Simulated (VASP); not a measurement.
Write the native input for VASP 6.6.1 that does the following.

```
Task                   : single point
Functional             : PBEsol
Potentials or basis    : VASP PAW PBE potentials, release 64 (Al, P)
Cutoff                 : 500 eV
k mesh                 : 8 × 8 × 8
Occupations            : gaussian, width 0.01 eV
Spin                   : no spin polarisation
Dipole correction      : no
Further INCAR settings : ALGO = Normal; EDIFF = 1e-06; NBANDS = 11
```

The structure of AlP lies in POSCAR:

```
AlP
1.0
    0.0000000000      2.5890475108      2.5890475108
    2.5890475108      0.0000000000      2.5890475108
    2.5890475108      2.5890475108      0.0000000000
Al P
1 1
Direct
    0.0000000000      0.0000000000      0.0000000000
    0.7500000000      0.7500000000      0.7500000000
```

The input as run:

INCAR

```
  PREC = Accurate
  ENCUT = 500
  EDIFF = 1E-6
  ISMEAR = 0
  SIGMA = 0.01
  LREAL = F
  LASPH = T
  NELM = 120
  ALGO = Normal
  ISIF = 2
  LWAVE = F
  LCHARG = F
  GGA = PS
  NBANDS = 11
  GGA_COMPAT = F
```

KPOINTS

```
regular mesh
0
Gamma
  8 8 8
```

Potentials or basis: VASP PAW PBE potentials, release 64 (Al, P).

Command:

```bash
$ cat potpaw_PBE.64/Al/POTCAR potpaw_PBE.64/P/POTCAR > POTCAR
$ mpirun -np 1 vasp_std > vasp.out
```

It gave:

The pressure is 20.1 GPa and the band gap on the k mesh is 1.08 eV (least direct gap 3.55 eV).

Caveat: the cell stands under pressure; the PAW data sets were made with another functional, which shifts forces and pressure a little.

Wall time 9.6 s on 1 thread of Intel(R) Xeon(R) Platinum 8488C (Sapphire Rapids), on a shared host, peak memory 0.15 GiB.
